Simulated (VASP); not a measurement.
# Al17N16 (a cell with a defect) in VASP: a series of runs

Al17N16 (a cell with a defect) is run at these levels: PBE; tasks: single point.

Program: VASP 6.6.1. These are calculated values, not measurements. Logs are shortened: lines on timing, memory, paths and dates and some standing lists are left out, and cuts for length are marked.

## 1. The cell of the first run

The cell holds a defect, 33 atoms: a = 6.260 Å, b = 6.260 Å, c = 10.035 Å, α = 90.00°, β = 90.00°, γ = 120.00°.

## 2. Single point, PBE, collinear spin

Contents of INCAR:

```
SYSTEM = Al17N16
PREC = Accurate
ENCUT = 520
EDIFF = 1E-6
ISMEAR = -1
SIGMA = 0.01
LREAL = Auto
LASPH = .TRUE.
NELM = 200
ALGO = Normal
ISIF = 2
LWAVE = .FALSE.
LCHARG = .TRUE.
ISPIN = 2
MAGMOM = 0 0.01 0 0 0 0.01 0.01 0 0 0.02 0 0 0 0.01 0 0 0.04 0.05 0 0 0.01 0 0 0.01 0.01 0.06 0.04 0 0 0.05 0 0 0.01
LORBIT = 11
NUPDOWN = 1.0
GGA = PE
LELF = .TRUE.
LVHAR = .TRUE.
NBANDS = 92
GGA_COMPAT = .FALSE.
```

Contents of KPOINTS:

```
regular mesh
0
G
  1 1 1
  0 0 0
```

Contents of POSCAR:

```
Al17N16
1.0
    6.2595139128      0.0000000578      0.0000000000
   -3.1297570064      5.4208980350      0.0000000000
    0.0000000000      0.0000000000     10.0348065929
Al N
17 16
Direct
    0.3227461372      0.1641730847      0.2307445138
    0.1750516155      0.3468563090      0.5188475560
    0.3342652695      0.1679305250      0.7519881200
    0.1657105981      0.3384229647      0.9925366261
    0.3328194292      0.6680060371      0.2439142926
    0.1791727607      0.8205262524      0.5177069017
    0.3323579788      0.6673774177      0.7584288748
    0.1678409488      0.8324467049      0.9939876271
    0.8362291857      0.1645494874      0.2329558957
    0.6684230222      0.3320356411      0.4986112873
    0.8307829777      0.1695863951      0.7520235601
    0.6645970026      0.3352452815      0.9974081690
    0.8363553619      0.6765987050      0.2304631170
    0.6536049590      0.8259235991      0.5192626334
    0.8323759810      0.6660423390      0.7523287655
    0.6617363680      0.8343208872      0.9928710464
    0.0014899668     -0.0017512390      0.3899782303
    0.3425773533      0.1631389661      0.4402835493
    0.1728255100      0.3510923413      0.1750406434
    0.3309009085      0.1690147594      0.9381077724
    0.1695042058      0.3386524622      0.7007624946
    0.3371532781      0.6634483504      0.4421919723
    0.1751118039      0.8262238009      0.1773992543
    0.3313005811      0.6688846179      0.9377019585
    0.1695219778      0.8304086365      0.6993905679
    0.8285881839      0.1710066230      0.4376465170
    0.6652160429      0.3342692532      0.1841601475
    0.8294902122      0.1705605967      0.9375230186
    0.6663056183      0.3341501533      0.6894317684
    0.8376222858      0.6576317252      0.4395192576
    0.6498033968      0.8269658259      0.1754585590
    0.8312013387      0.6692617788      0.9385175403
    0.6610668380      0.8306299247      0.7012372640
```

Potentials or basis: VASP PAW PBE potentials, release 64 (Al, N).

The run is started by

```bash
cat potpaw_PBE.64/Al/POTCAR potpaw_PBE.64/N/POTCAR > POTCAR
mpirun -np 1 vasp_gam > vasp.out
```

OUTCAR:

```text
SYSTEM = Al17N16
   PREC = Accurate
   ENCUT = 520
   EDIFF = 1E-6
   ISMEAR = -1
   LREAL = Auto
   LASPH = .TRUE.
   NELM = 200
   ISIF = 2
   ISPIN = 2
   LORBIT = 11
   NUPDOWN = 1.0
   GGA = PE

 ion  position               nearest neighbor table
   1  0.323  0.164  0.231-  19 1.91  23 1.91  27 1.91  18 2.11  17 2.36   8 2.98  12 2.99   4 2.99
                             9 3.05  13 3.05   5 3.13   5 3.14  13 3.21   9 3.21  10 3.28
   2  0.175  0.347  0.519-  21 1.83  22 1.88  26 2.05  18 2.06  17 2.29   6 2.95   7 2.97   3 2.97
                            11 2.99  14 3.00  10 3.13  10 3.14   5 3.26  14 3.26   6 3.31
   3  0.334  0.168  0.752-  20 1.87  21 1.89  25 1.90  29 1.91   2 2.97   6 3.01   8 3.03   4 3.03
                            12 3.04  11 3.10  15 3.12  10 3.12   7 3.13   7 3.13  15 3.14  11 3.16
   4  0.166  0.338  0.993-  19 1.83  24 1.87  20 1.89  28 1.90   7 2.95   1 2.99   9 3.00  11 3.02
                             3 3.03   8 3.09   5 3.09  16 3.10  12 3.13  12 3.13  16 3.16   8 3.17
   5  0.333  0.668  0.244-  23 1.84  31 1.85  19 1.85  22 1.99   8 3.08  16 3.09   4 3.09   1 3.13
                            13 3.13   9 3.13   9 3.13  13 3.14   1 3.14   6 3.21   2 3.26  14 3.26
   6  0.179  0.821  0.518-  25 1.83  22 1.87  30 2.01  18 2.01  17 2.31   7 2.93   2 2.95  14 2.95
                             3 3.01  15 3.02  10 3.14  10 3.14   5 3.21  14 3.31   2 3.31
   7  0.332  0.667  0.758-  24 1.80  25 1.86  33 1.87  21 1.87   6 2.93   4 2.95  16 2.95   8 2.96
                            14 2.97   2 2.97  15 3.13   3 3.13  11 3.13  11 3.13   3 3.13  15 3.13
   8  0.168  0.832  0.994-  23 1.84  24 1.86  32 1.91  20 1.91   7 2.96  13 2.98   1 2.98  15 3.03
                             3 3.03   5 3.08  16 3.09   4 3.09  12 3.13  12 3.13  16 3.17   4 3.17
   9  0.836  0.165  0.233-  27 1.91  19 1.92  31 1.92  26 2.06  17 2.39  16 3.00   4 3.00  12 3.01
[... 19 lines left out ...]
  20  0.331  0.169  0.938-   3 1.87   4 1.89  12 1.90   8 1.91
  21  0.170  0.339  0.701-   2 1.83   7 1.87   3 1.89  11 1.91
  22  0.337  0.663  0.442-   6 1.87   2 1.88  14 1.88   5 1.99
  23  0.175  0.826  0.177-   5 1.84   8 1.84   1 1.91  13 1.92
  24  0.331  0.669  0.938-   7 1.80   8 1.86   4 1.87  16 1.87
  25  0.170  0.830  0.699-   6 1.83   7 1.86  15 1.90   3 1.90
  26  0.829  0.171  0.438-  10 1.85  17 1.93  14 2.04   2 2.05   9 2.06
  27  0.665  0.334  0.184-  12 1.87   9 1.91  13 1.91   1 1.91
  28  0.829  0.171  0.938-  11 1.86  12 1.88   4 1.90  16 1.91
  29  0.666  0.334  0.689-  11 1.89   3 1.91  15 1.91  10 1.91
  30  0.838  0.658  0.440-  10 1.86  17 1.91   6 2.01  14 2.07  13 2.10
  31  0.650  0.827  0.175-  16 1.83   5 1.85  13 1.91   9 1.92
  32  0.831  0.669  0.939-  15 1.87  16 1.89  12 1.90   8 1.91
  33  0.661  0.831  0.701-  14 1.83   7 1.87  15 1.89  11 1.91

  LATTYP: Found a hexagonal cell.
 ALAT       =     6.2595139128
 C/A-ratio  =     1.6031287306

  Lattice vectors:

 A1 = (   6.2595139128,   0.0000000578,   0.0000000000)
 A2 = (  -3.1297570064,   5.4208980350,   0.0000000000)
 A3 = (   0.0000000000,   0.0000000000,  10.0348065929)

Analysis of symmetry for initial positions (statically):
=====================================================================
 Subroutine PRICEL returns:
 Original cell was already a primitive cell.

 Routine SETGRP: Setting up the symmetry group for a
 hexagonal supercell.

 Subroutine GETGRP returns: Found  1 space group operations
 (whereof  1 operations were pure point group operations)
 out of a pool of 24 trial point group operations.

The static configuration has the point symmetry C_1 .

Analysis of symmetry for dynamics (positions and initial velocities):
=====================================================================
 Subroutine PRICEL returns:
 Original cell was already a primitive cell.

 Routine SETGRP: Setting up the symmetry group for a
 hexagonal supercell.

 Subroutine GETGRP returns: Found  1 space group operations
 (whereof  1 operations were pure point group operations)
 out of a pool of 24 trial point group operations.

The dynamic configuration has the point symmetry C_1 .

Analysis of structural, dynamic, and magnetic symmetry:
=====================================================================
 Subroutine PRICEL returns:
 Original cell was already a primitive cell.

 Routine SETGRP: Setting up the symmetry group for a
 hexagonal supercell.

 Subroutine GETGRP returns: Found  1 space group operations
 (whereof  1 operations were pure point group operations)
 out of a pool of 24 trial point group operations.

The overall configuration has the point symmetry C_1 .

 Subroutine INISYM returns: Found  1 space group operations
 (whereof  1 operations are pure point group operations),
 and found     1 'primitive' translations

----------------------------------------------------------------------------------------

                                     Primitive cell

  volume of cell :     340.5029

  direct lattice vectors                    reciprocal lattice vectors
     6.259513913  0.000000058  0.000000000     0.159756813  0.092235641  0.000000000
    -3.129757006  5.420898035  0.000000000    -0.000000002  0.184471279  0.000000000
[... 113 lines left out ...]
 SYSTEM =  Al17N16
   PREC   = accura    normal or accurate (medium, high low for compatibility)
   ISTART =      0    job   : 0-new  1-cont  2-samecut
   ICHARG =      2    charge: 1-file 2-atom 10-const
   ISPIN  =      2    spin polarized calculation?
   LNONCOLLINEAR =      F non collinear calculations
   LSORBIT =      F    spin-orbit coupling
   LASPH  =      T    aspherical Exc in radial PAW
   ENCUT  =  520.0 eV  38.22 Ry    6.18 a.u.  11.64 11.64 18.66*2*pi/ulx,y,z
   NELM   =    200;   NELMIN=  2; NELMDL= -5     # of ELM steps
   EDIFF  = 0.1E-05   stopping-criterion for ELM
   LREAL  =      T    real-space projection
   EDIFFG = 0.1E-04   stopping-criterion for IOM
   NSW    =      0    number of steps for IOM
   IBRION =     -1    ionic relax: 0-MD 1-quasi-New 2-CG
   NFREE  =      0    steps in history (QN), initial steepest desc. (CG)
   ISIF   =      2    stress and relaxation
   ISYM   =      2    0-nonsym 1-usesym 2-fastsym
   POTIM  = 0.5000    time-step for ionic-motion
   TEBEG  =    0.0;   TEEND  =   0.0 temperature during run
   PSTRESS=    0.0 pullay stress
   NELECT =     131.0000    total number of electrons
   NUPDOWN=       1.0000    fix difference up-down
   EMIN   =  10.00;   EMAX   =-10.00  energy-range for DOS
   EFERMI =   0.00;   METHOD = LEGACY
   ISMEAR =    -1;   SIGMA  =   0.01  broadening in eV -4-tet -1-fermi 0-gaus
   EFERMI_NEDOS =   21; number of points for ismear=-14 and -15
   IALGO  =     38    algorithm
   IMIX   =      4    mixing-type and parameters
     AMIX     =   0.40;   BMIX     =  1.00
     AMIX_MAG =   1.60;   BMIX_MAG =  1.00
  volume/ion in A,a.u.               =      10.32        69.63
  Fermi-wavevector in a.u.,A,eV,Ry     =   1.190671  2.250041 19.288933  1.417697
  Thomas-Fermi vector in A             =   2.326750
   LORBIT       =     11    0 simple, 1 ext, 2 COOP (PROOUT), +10 PAW based schemes
   GGA     = PE    functional components
   LHFCALC =     F    Hartree Fock is set to
   AEXX    =    0.0000 exact exchange contribution
   IVDW    =     0    specifies the selected vdW correction
   LEPSILON=     F    determine dielectric tensor
   LRPA    =     F    only Hartree local field effects (RPA)
 spin polarized calculation
  energy-cutoff  :      520.00
  volume of cell :      340.50
 maximum number of plane-waves:      4582
 NGX is ok and might be reduce to    48

 number of electron     131.0000007 magnetization       0.9999970

 Free energy of the ion-electron system (eV)
  ---------------------------------------------------
  ext. energy  EPLUGINS =         0.00000000
  ---------------------------------------------------
  free energy    TOTEN  =      -222.83059903 eV

  energy without entropy =     -222.83059903  energy(sigma->0) =     -222.83059903

 E-fermi :   9.5697     XC(G=0): -10.9608

 val. band max:        9.6917556331   @ k =   0.0000   0.0000   0.0000
 cond. band min:      10.4972006261   @ k =   0.0000   0.0000   0.0000
 fundamental gap:      0.8054449930
 Fermi energy:         9.9339089172

 spin component 1

 k-point     1 :       0.0000    0.0000    0.0000
  band No.  band energies     occupation
      1      -8.8671      1.00000
      2      -8.0391      1.00000
      3      -7.7049      1.00000
      4      -6.9902      1.00000
      5      -6.9792      1.00000
      6      -6.8849      1.00000
[... 69 lines left out ...]
     76      12.1650      0.00000
     77      12.3829      0.00000
 Fermi energy:         9.5697042540

 spin component 2

 k-point     1 :       0.0000    0.0000    0.0000
  band No.  band energies     occupation
      1      -8.8111      1.00000
      2      -7.9874      1.00000
      3      -7.6894      1.00000
      4      -6.9325      1.00000
      5      -6.9284      1.00000
      6      -6.8619      1.00000
[... 69 lines left out ...]
     76      12.2301      0.00000
     77      12.4084      0.00000
 [bands above 77 left out]

------------------------ aborting loop because EDIFF is reached ----------------------------------------

  FORCE on cell =-STRESS in cart. coord.  units (eV):
  Direction    XX          YY          ZZ          XY          YZ          ZX
  --------------------------------------------------------------------------------------
  -------------------------------------------------------------------------------------
  Total       30.9935094     29.5549802     24.6300734     -1.3360871      0.0048790     -0.0839004
  in kB      145.8345684    139.0658195    115.8925270     -6.2867257      0.0229573     -0.3947789
  external PRESSURE =     133.5976383 kB  Pullay stress =       0.0000000 kB

 VOLUME and BASIS-vectors are now :
 -----------------------------------------------------------------------------
  energy-cutoff  :      520.00
  volume of cell :      340.50
      direct lattice vectors                 reciprocal lattice vectors
     6.259513913  0.000000058  0.000000000     0.159756813  0.092235641  0.000000000
    -3.129757006  5.420898035  0.000000000    -0.000000002  0.184471279  0.000000000
     0.000000000  0.000000000 10.034806593     0.000000000  0.000000000  0.099653141

 POSITION                                       TOTAL-FORCE (eV/Angst)
 -----------------------------------------------------------------------------------
      1.50641      0.88997      2.31548         0.513719      0.196366     -0.497673
      0.01016      1.88027      5.20653        -0.003511      0.303724     -0.390606
      1.56676      0.91033      7.54606         0.170016     -0.026962     -0.354000
     -0.02191      1.83456      9.95991        -0.030080      0.347529     -0.565662
     -0.00741      3.62119      2.44763         0.160475     -0.107537     -0.713683
     -1.44651      4.44799      5.19509         0.062609     -0.007393     -0.370231
[... 25 lines left out ...]
      3.10829      3.62800      9.41784         0.181428     -0.009710      0.555997
      1.53829      4.50276      7.03678         0.023279      0.156773      0.326442
 -----------------------------------------------------------------------------------
    total drift:                               -0.006738     -0.001006      0.008814

  FREE ENERGIE OF THE ION-ELECTRON SYSTEM (eV)
  ---------------------------------------------------
  free  energy   TOTEN  =      -222.8305990321 eV

  energy  without entropy=     -222.8305990321  energy(sigma->0) =     -222.83059903

 total charge

# of ion       s       p       d       tot
------------------------------------------
    1        0.331   0.428   0.000   0.759
    2        0.358   0.445   0.000   0.803
    3        0.342   0.447   0.000   0.789
    4        0.348   0.457   0.000   0.805
    5        0.353   0.454   0.000   0.807
    6        0.357   0.452   0.000   0.809
[... 25 lines left out ...]
   32        1.199   2.691   0.000   3.890
   33        1.209   2.702   0.000   3.911
--------------------------------------------------
tot         25.485  50.503   0.000  75.988

 magnetization (x)

# of ion       s       p       d       tot
------------------------------------------
    1       -0.000   0.000   0.000   0.000
    2        0.003   0.011   0.000   0.015
    3       -0.000  -0.000   0.000  -0.001
    4       -0.000   0.000   0.000  -0.000
    5        0.000   0.001   0.000   0.001
    6        0.001   0.006   0.000   0.007
[... 25 lines left out ...]
   32        0.001   0.000   0.000   0.002
   33        0.005   0.006   0.000   0.012
--------------------------------------------------
tot          0.144   0.222   0.000   0.366
```

It took 2.4 min on 1 thread of Intel Xeon 8481C, shared host; peak memory 0.54 GiB.

What came out:

```yaml
Free_energy: -222.8306 eV
Pressure: 13.4 GPa
Largest_force: 1.399 eV/Å
Net_moment: 1.00 μB per cell
Site_moments: Al +0.00, +0.01, -0.00, +0.04, +0.07 (each value once); N +0.04, +0.00, +0.01, -0.00, +0.05, +0.03 (each value once) μB
Valence_electrons_inside_the_program's_atomic_spheres: Al 0.76, 0.80, 0.79, 0.81, 0.85, 1.04 (each value once); N 3.83, 3.90, 3.89, 3.91, 3.87, 3.95, 3.84, 3.88 (each value once)
```

Forces in eV/Å, atoms in the order of the input:
```
Al   0.514  0.196 -0.498
Al  -0.004  0.304 -0.391
Al   0.170 -0.027 -0.354
Al  -0.030  0.348 -0.566
Al   0.160 -0.108 -0.714
Al   0.063 -0.007 -0.370
Al   0.072 -0.036 -0.369
Al   0.088 -0.038 -0.557
Al  -0.279  0.131 -0.494
Al  -0.128  0.070 -0.137
Al   0.053 -0.043 -0.366
Al  -0.124  0.071 -0.585
Al   0.092 -0.515 -0.476
Al  -0.279 -0.165 -0.400
Al   0.083 -0.135 -0.358
Al  -0.322 -0.139 -0.585
Al   0.043 -0.025 -0.142
N   -1.195 -0.414  0.123
N    0.011 -0.077  0.993
N    0.088 -0.151  0.566
N   -0.153 -0.062  0.355
N    0.140 -0.088  0.906
N   -0.260  0.109  0.737
N    0.113 -0.066  0.027
N   -0.150  0.084  0.415
N    1.208 -0.676  0.201
N   -0.146  0.092  0.185
N    0.235 -0.138  0.564
N   -0.102  0.079  0.287
N   -0.244  1.202  0.141
N    0.079  0.078  0.978
N    0.181 -0.010  0.556
N    0.023  0.157  0.326
```

Stress tensor (GPa, compression positive):
```
14.58 -0.63 -0.04
-0.63 13.91  0.00
-0.04  0.00 11.59
```

Caveat: the k points lie up to 1.16 Å⁻¹ apart, too coarse for converged energies, forces and pressures; the total moment is fixed, so each spin has its own Fermi level and the state may be an excited one.

(Continued in part 2 of 2.)
